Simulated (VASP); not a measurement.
# WSe2 (P6_3/mmc) in VASP: phonons with PBE+D3(BJ)

Aim: the phonons of WSe2 with PBE+D3(BJ).

Program: VASP 6.6.1. These are calculated values, not measurements. Logs are shortened: lines on timing, memory, paths and dates and some standing lists are left out, and cuts for length are marked.

### 1 The cell of the first run

It takes space group P6_3/mmc (No. 194, hexagonal). The conventional cell has a = 3.279 Å, b = 3.279 Å, c = 12.789 Å, α = 90.00°, β = 90.00°, γ = 120.00°. W (site symmetry -6m2) has 6 Se at 2.53 Å and 6 W at 3.28 Å within 3.3 Å. Within 3.4 Å of Se (site symmetry 3m) lie 3 W at 2.53 Å and 7 Se at 3.28 to 3.37 Å.

### 2 Phonons, PBE+D3(BJ)

INCAR

```
SYSTEM = WSe2
ALGO     = Normal         ! electronic algorithm
EDIFF    = 1E-8           ! SCF threshold, eV
ENCUT    = 520            ! plane-wave cutoff, eV
GGA      = PE             ! functional
IBRION   = 6              ! ionic algorithm
ISIF     = 2              ! what is computed and relaxed
ISMEAR   = 0              ! smearing method
IVDW     = 12             ! dispersion correction
KPAR     = 4            
LASPH    = .TRUE.         ! aspherical terms in the spheres
LCHARG   = .FALSE.        ! write CHGCAR
LREAL    = .FALSE.        ! projectors in reciprocal space
LWAVE    = .FALSE.        ! write WAVECAR
NBANDS   = 35             ! bands
NELM     = 80             ! most SCF steps
NFREE    = 2            
NSW      = 1              ! ionic steps
POTIM    = 0.015          ! step
PREC     = Accurate       ! precision mode
SIGMA    = 0.05           ! smearing width, eV
```

KPOINTS

```
k-points
0
G
  12 12 2
  0 0 0
```

POSCAR

```
WSe2
1.0
    3.2790275604      0.0000000000      0.0000000000
   -1.6395137802      2.8397211670      0.0000000000
    0.0000000000      0.0000000000     12.7886113462
W Se
2 4
Direct
    0.3333333333      0.6666666667      0.2500000000
    0.6666666667      0.3333333333      0.7500000000
    0.3333333333      0.6666666667      0.6182912225
    0.6666666667      0.3333333333      0.1182912225
    0.3333333333      0.6666666667      0.8817087775
    0.6666666667      0.3333333333      0.3817087775
```

Potentials or basis: VASP PAW PBE potentials, release 64 (W_sv, Se).

On the command line:

```console
cat potpaw_PBE.64/W_sv/POTCAR potpaw_PBE.64/Se/POTCAR > POTCAR
mpirun -np 4 vasp_std > vasp.out
```

OUTCAR:

```text
SYSTEM = WSe2
   EDIFF = 1E-8
   ENCUT = 520
   GGA = PE
   IBRION = 6
   ISIF = 2
   ISMEAR = 0
   IVDW = 12
   LASPH = .TRUE.
   LREAL = .FALSE.
   NELM = 80
   NFREE = 2
   NSW = 1
   POTIM = 0.015
   PREC = Accurate
 IVDW          = 12

 ion  position               nearest neighbor table
   1  0.333  0.667  0.250-   4 2.53   6 2.53   4 2.53   6 2.53   4 2.53   6 2.53
   2  0.667  0.333  0.750-   3 2.53   5 2.53   3 2.53   5 2.53   3 2.53   5 2.53
   3  0.333  0.667  0.618-   2 2.53   2 2.53   2 2.53
   4  0.667  0.333  0.118-   1 2.53   1 2.53   1 2.53
   5  0.333  0.667  0.882-   2 2.53   2 2.53   2 2.53
   6  0.667  0.333  0.382-   1 2.53   1 2.53   1 2.53

  LATTYP: Found a hexagonal cell.
 ALAT       =     3.2790275604
 C/A-ratio  =     3.9001231648

  Lattice vectors:

 A1 = (   3.2790275604,   0.0000000000,   0.0000000000)
 A2 = (  -1.6395137802,   2.8397211670,   0.0000000000)
 A3 = (   0.0000000000,   0.0000000000,  12.7886113462)

Analysis of symmetry for initial positions (statically):
=====================================================================
 Subroutine PRICEL returns:
 Original cell was already a primitive cell.

 Routine SETGRP: Setting up the symmetry group for a
 hexagonal supercell.

 Subroutine GETGRP returns: Found 24 space group operations
 (whereof 12 operations were pure point group operations)
 out of a pool of 24 trial point group operations.

The static configuration has the point symmetry D_3d.
 The point group associated with its full space group is D_6h.

Analysis of symmetry for dynamics (positions and initial velocities):
=====================================================================
 Subroutine PRICEL returns:
 Original cell was already a primitive cell.

 Routine SETGRP: Setting up the symmetry group for a
 hexagonal supercell.

 Subroutine GETGRP returns: Found 24 space group operations
 (whereof 12 operations were pure point group operations)
 out of a pool of 24 trial point group operations.

The dynamic configuration has the point symmetry D_3d.
 The point group associated with its full space group is D_6h.

 Subroutine INISYM returns: Found 24 space group operations
 (whereof 12 operations are pure point group operations),
 and found     1 'primitive' translations

----------------------------------------------------------------------------------------

                                     Primitive cell

  volume of cell :     119.0815

  direct lattice vectors                    reciprocal lattice vectors
     3.279027560  0.000000000  0.000000000     0.304968464  0.176073625  0.000000000
    -1.639513780  2.839721167  0.000000000     0.000000000  0.352147250  0.000000000
     0.000000000  0.000000000 12.788611346     0.000000000  0.000000000  0.078194573

  length of vectors
     3.279027560  3.279027560 12.788611346     0.352147250  0.352147250  0.078194573

  position of ions in fractional coordinates (direct lattice)
     0.333333333  0.666666667  0.250000000
     0.666666667  0.333333333  0.750000000
     0.333333333  0.666666667  0.618291222
     0.666666667  0.333333333  0.118291222
     0.333333333  0.666666667  0.881708778
     0.666666667  0.333333333  0.381708778

  ion indices of the primitive-cell ions
   primitive index   ion index
                 1           1
                 2           2
                 3           3
                 4           4
                 5           5
                 6           6

----------------------------------------------------------------------------------------

 KPOINTS: k-points

Automatic generation of k-mesh.
 Grid dimensions read from file:
 generate k-points for:   12   12    2

 Generating k-lattice:

  Cartesian coordinates                     Fractional coordinates (reciprocal lattice)
[... 46 lines left out ...]
   dimension x,y,z NGXF=    48 NGYF=   48 NGZF=  192
   ions per type =               2   4
   NGX,Y,Z   is equivalent  to a cutoff of  12.17, 12.17, 12.48 a.u.
   NGXF,Y,Z  is equivalent  to a cutoff of  24.34, 24.34, 24.96 a.u.
 SYSTEM =  WSe2
   PREC   = accura    normal or accurate (medium, high low for compatibility)
   ISTART =      0    job   : 0-new  1-cont  2-samecut
   ICHARG =      2    charge: 1-file 2-atom 10-const
   ISPIN  =      1    spin polarized calculation?
   LNONCOLLINEAR =      F non collinear calculations
   LSORBIT =      F    spin-orbit coupling
   LASPH  =      T    aspherical Exc in radial PAW
   ENCUT  =  520.0 eV  38.22 Ry    6.18 a.u.   6.10  6.10 23.78*2*pi/ulx,y,z
   NELM   =     80;   NELMIN=  2; NELMDL= -5     # of ELM steps
   EDIFF  = 0.1E-07   stopping-criterion for ELM
   LREAL  =      F    real-space projection
   EDIFFG = 0.1E-06   stopping-criterion for IOM
   NSW    =    109    number of steps for IOM
   IBRION =      6    ionic relax: 0-MD 1-quasi-New 2-CG
   NFREE  =      2    steps in history (QN), initial steepest desc. (CG)
   ISIF   =      2    stress and relaxation
   ISYM   =      2    0-nonsym 1-usesym 2-fastsym
   POTIM  = 0.0150    time-step for ionic-motion
   TEBEG  =    0.0;   TEEND  =   0.0 temperature during run
   PSTRESS=    0.0 pullay stress
   NELECT =      52.0000    total number of electrons
   NUPDOWN=      -1.0000    fix difference up-down
   EMIN   =  10.00;   EMAX   =-10.00  energy-range for DOS
   EFERMI =   0.00;   METHOD = LEGACY
   ISMEAR =     0;   SIGMA  =   0.05  broadening in eV -4-tet -1-fermi 0-gaus
   EFERMI_NEDOS =   21; number of points for ismear=-14 and -15
   IALGO  =     38    algorithm
   IMIX   =      4    mixing-type and parameters
     AMIX     =   0.40;   BMIX     =  1.00
     AMIX_MAG =   1.60;   BMIX_MAG =  1.00
  volume/ion in A,a.u.               =      19.85       133.93
  Fermi-wavevector in a.u.,A,eV,Ry     =   1.242018  2.347074 20.988466  1.542609
  Thomas-Fermi vector in A             =   2.376391
   LORBIT       =      0    0 simple, 1 ext, 2 COOP (PROOUT), +10 PAW based schemes
   GGA     = PE    functional components
   LHFCALC =     F    Hartree Fock is set to
   AEXX    =    0.0000 exact exchange contribution
   IVDW    =    12    specifies the selected vdW correction
   LEPSILON=     F    determine dielectric tensor
   LRPA    =     F    only Hartree local field effects (RPA)
 finite differences with symmetry
 non-spin polarized calculation
 Gauss-broadening in eV      SIGMA  =   0.05
  energy-cutoff  :      520.00
  volume of cell :      119.08
 maximum number of plane-waves:      3248
   NGX = 13   NGY = 13   NGZ = 47

--------------------------------------- Ionic step        1  -------------------------------------------

 number of electron      51.9999988 magnetization

 Free energy of the ion-electron system (eV)
  ---------------------------------------------------
  ext. energy  EPLUGINS =         0.00000000
  ---------------------------------------------------
  free energy    TOTEN  =       -43.07781231 eV

  energy without entropy =      -43.07781231  energy(sigma->0) =      -43.07781231

------------------------ aborting loop because EDIFF is reached ----------------------------------------

 Edisp (eV)   -2.85284

 E8    (eV) :    -1.2725
[... 343 lines left out ...]
--------------------------------------- Ionic step        9  -------------------------------------------

 number of electron      51.9999988 magnetization

 Free energy of the ion-electron system (eV)
  ---------------------------------------------------
  ext. energy  EPLUGINS =         0.00000000
  ---------------------------------------------------
  free energy    TOTEN  =       -43.07657552 eV

  energy without entropy =      -43.07657552  energy(sigma->0) =      -43.07657552

 E-fermi :   6.7532     XC(G=0): -10.9016

 val. band max:        6.5170854360   @ k =   0.0000   0.0000   0.0000
 cond. band min:       7.4026105611   @ k =   0.1667   0.1667   0.0000
 fundamental gap:      0.8855251250
 Fermi energy:         6.7532252898

 k-point     1 :       0.0000    0.0000    0.0000
  band No.  band energies     occupation
      1     -67.8227      2.00000
      2     -67.8216      2.00000
      3     -32.0733      2.00000
      4     -32.0694      2.00000
      5     -31.9364      2.00000
      6     -31.9364      2.00000
[... 901 lines left out ...]
     34      10.4295      0.00000
     35      12.0358      0.00000

 [... further k-points ...]

------------------------ aborting loop because EDIFF is reached ----------------------------------------

 Edisp (eV)   -2.85293

 E8    (eV) :    -1.2725
[... 29 lines left out ...]
  FREE ENERGIE OF THE ION-ELECTRON SYSTEM (eV)
  ---------------------------------------------------
  free  energy   TOTEN  =       -45.9295017308 eV

  energy  without entropy=      -45.9295017308  energy(sigma->0) =      -45.92950173

 INTERNAL STRAIN TENSORS FROM DISPLACED ATOMS
 ============================================

 INTERNAL STRAIN TENSOR FOR ION    1 for displacements in x,y,z  (eV/Angst):
          X           Y           Z          XY          YZ          ZX
  --------------------------------------------------------------------------------
  x     0.00000    -0.00000     0.00000    -7.32429     0.00000     0.00000
  y    -7.32429     7.32429    -0.00000     0.00000     0.00000     0.00000
  z    -0.00000     0.00000    -0.00000     0.00000     0.00000     0.00000

 INTERNAL STRAIN TENSOR FOR ION    6 for displacements in x,y,z  (eV/Angst):
          X           Y           Z          XY          YZ          ZX
  --------------------------------------------------------------------------------
  x     0.00000     0.00000    -0.00000     3.82389     0.00000   -13.72861
  y     3.82389    -3.82389     0.00000     0.00000   -13.72862     0.00000
  z   -10.78231   -10.78231   -27.42762    -0.00000    -0.00000     0.00000

 Eigenvectors and eigenvalues of the dynamical matrix
 ----------------------------------------------------

   1 f  =    9.191482 THz    57.751787 2PiTHz  306.594852 cm-1    38.012900 meV
             X         Y         Z           dx          dy          dz
     -0.000000  1.893147  3.197153     0.000000   -0.000000   -0.472893
      1.639514  0.946574  9.591459    -0.000000   -0.000000    0.472893
     -0.000000  1.893147  7.907086     0.000000    0.000000   -0.371734
      1.639514  0.946574  1.512780    -0.000000    0.000000    0.371734
     -0.000000  1.893147 11.275831     0.000000    0.000000   -0.371734
      1.639514  0.946574  4.881525    -0.000000    0.000000    0.371734
[... 145 lines left out ...]
  18 f/i=    0.001261 THz     0.007924 2PiTHz    0.042067 cm-1     0.005216 meV
             X         Y         Z           dx          dy          dz
     -0.000000  1.893147  3.197153    -0.000000    0.000000   -0.518687
      1.639514  0.946574  9.591459    -0.000000    0.000000   -0.518687
     -0.000000  1.893147  7.907086    -0.000000    0.000000   -0.339826
      1.639514  0.946574  1.512780    -0.000000    0.000000   -0.339826
     -0.000000  1.893147 11.275831    -0.000000    0.000000   -0.339826
      1.639514  0.946574  4.881525    -0.000000    0.000000   -0.339826

 ELASTIC MODULI CONTR FROM IONIC RELAXATION (kBar)
 Direction    XX          YY          ZZ          XY          YZ          ZX
 --------------------------------------------------------------------------------
 XX        -424.6349   -255.9398   -865.6099     -0.0000     -0.0000     -0.0000
 YY        -255.9398   -424.6349   -865.6099      0.0000     -0.0000      0.0000
 ZZ        -865.6099   -865.6099  -2201.9051     -0.0000     -0.0000     -0.0000
 XY          -0.0000      0.0000     -0.0000    -84.3476     -0.0000     -0.0000
 YZ          -0.0000      0.0000     -0.0000     -0.0000  -1161.4971      0.0000
 ZX          -0.0000      0.0000     -0.0000     -0.0000      0.0000  -1161.4947
 --------------------------------------------------------------------------------
```

It took 8.8 min on 4 MPI ranks of Intel Xeon Platinum 8259CL at 2.50GHz (Skylake/Cascade Lake), shared host; peak memory 0.89 GiB.

Results:

```
Highest phonon frequency at Γ, LO-TO splitting left out : 307 cm⁻¹
Dispersion energy per atom                              : -0.475 eV
```

Phonon frequencies in cm⁻¹ (negative: imaginary):
```
              q point                                                     frequencies
(0.000, 0.000, 0.000)  0 0 0 26 26 45 171 171 173 173 243 243 243 243 246 252 303 307
```

Caveat: spin-orbit coupling is left out, which moves the levels of the heavy elements.
